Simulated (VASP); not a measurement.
Crystal: Fe.

```
Fe
1.0
    -1.36970    1.36970    1.36970
     1.36970   -1.36970    1.36970
     1.36970    1.36970   -1.36970
Fe
1
Cartesian
  0.0000 0.0000 0.0000
```

This cell differs from its parent crystal: volume scaled by 0.980.

Base run:

| Item | Value |
| --- | --- |
| Program | VASP 6.6.1 |
| Functional | PBE |
| Potentials or basis | VASP PAW PBE potentials, release 64 (Fe) |
| Cutoff | 520 eV |
| k mesh | 22 × 22 × 22 |
| Occupations | gaussian, width 0.05 eV |
| Spin | no spin polarisation |

Its results: band gap on the k mesh zero (band 4 reaches 8.03 eV, above the bottom of band 5 at 5.86 eV); pressure 4.3 GPa.

The run is repeated on the same cell with these changes: potentials or basis from VASP PAW PBE potentials, release 64 (Fe) to VASP PAW PBE potentials, release 64 (Fe_sv); cutoff from 520 eV to 600 eV; further incar settings from ALGO = Normal; EDIFF = 1e-06; NBANDS = 10 to ALGO = Normal; EDIFF = 1e-06; NBANDS = 14; valence electrons from 8 to 16. What comes out?

Band gap on the k mesh zero (band 8 reaches 15.01 eV, above the bottom of band 9 at 12.81 eV); pressure 1.6 GPa.

Caveats: the run has no spin polarisation.

Timing: of two timed runs behind this (PBE single point), the shorter needed 22 s of wall time and the longer 33 s, on one MPI rank of AMD EPYC 7R13 (Zen 3) or Intel Xeon Platinum 8488C (Sapphire Rapids). Launch command: `mpirun -np 1 vasp_std > vasp.out`. The hosts were shared, so the times are rough.
